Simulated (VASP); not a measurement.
Here is a VASP 6.6.1 calculation.

INCAR

```
ALGO = Normal ; EDIFF = 1E-6
ENCUT = 700 ; GGA = PE
GGA_COMPAT = F ; ISIF = 2
ISMEAR = 0 ; ISPIN = 2
LASPH = T ; LCHARG = F
LMAXMIX = 4 ; LORBIT = 11
LREAL = F ; LWAVE = F
MAGMOM = 3 0 0 0 0 0 0 0 0 0 ; NBANDS = 51
NELM = 200 ; PREC = Accurate
SIGMA = 0.1
```

Contents of KPOINTS:

```
k-points
0
Gamma
  4 4 4
```

The input POSCAR:

```
CoAgC4N4
1.0
    6.0038654500      0.0000000000      0.0000000000
    0.0000000000      6.0038654500      0.0000000000
    0.0000000000      0.0000000000      6.0038654500
Co Ag C N
1 1 4 4
Direct
    0.5000000000      0.5000000000      0.5000000000
    0.0000000000      0.0000000000      0.0000000000
    0.1944417700      0.1944417700      0.1944417700
    0.1944417700      0.8055582300      0.8055582300
    0.8055582300      0.1944417700      0.8055582300
    0.8055582300      0.8055582300      0.1944417700
    0.3069525900      0.3069525900      0.3069525900
    0.3069525900      0.6930474100      0.6930474100
    0.6930474100      0.3069525900      0.6930474100
    0.6930474100      0.6930474100      0.3069525900
```

Potentials or basis: VASP PAW PBE potentials, release 64 (Co_sv, Ag_sv_GW, C, N).

Command:

```bash
$ cat potpaw_PBE.64/Co_sv/POTCAR potpaw_PBE.64/Ag_sv_GW/POTCAR potpaw_PBE.64/C/POTCAR potpaw_PBE.64/N/POTCAR > POTCAR
$ mpirun -np 1 vasp_std > vasp.out
```

Estimate the net moment.

3.76 μB per cell.

Predict the largest force.

1.754 eV/Å.

Predict the site moments.

Co +2.64; Ag +0.20; C +0.06; N +0.07 μB.

Estimate the pressure.

0.7 GPa.

Forces in eV/Å, atoms in the order of the input:
```
Co   0.000  0.000  0.000
Ag   0.000  0.000  0.000
C    0.367  0.367  0.367
C    0.367 -0.367 -0.367
C   -0.367  0.367 -0.367
C   -0.367 -0.367  0.367
N    1.012  1.012  1.012
N    1.012 -1.012 -1.012
N   -1.012  1.012 -1.012
N   -1.012 -1.012  1.012
```

Caveat: a cell with one magnetic atom can't hold antiferromagnetic order, which such compounds often take; forces of over 1 eV/Å act on the atoms, so gaps and moduli don't describe the material at rest.

The PBE single point behind this (10 atoms in its input) took 8.3 min of wall time on one MPI rank of AMD EPYC 9R45 (Zen 5). The host was shared, so the time is rough.
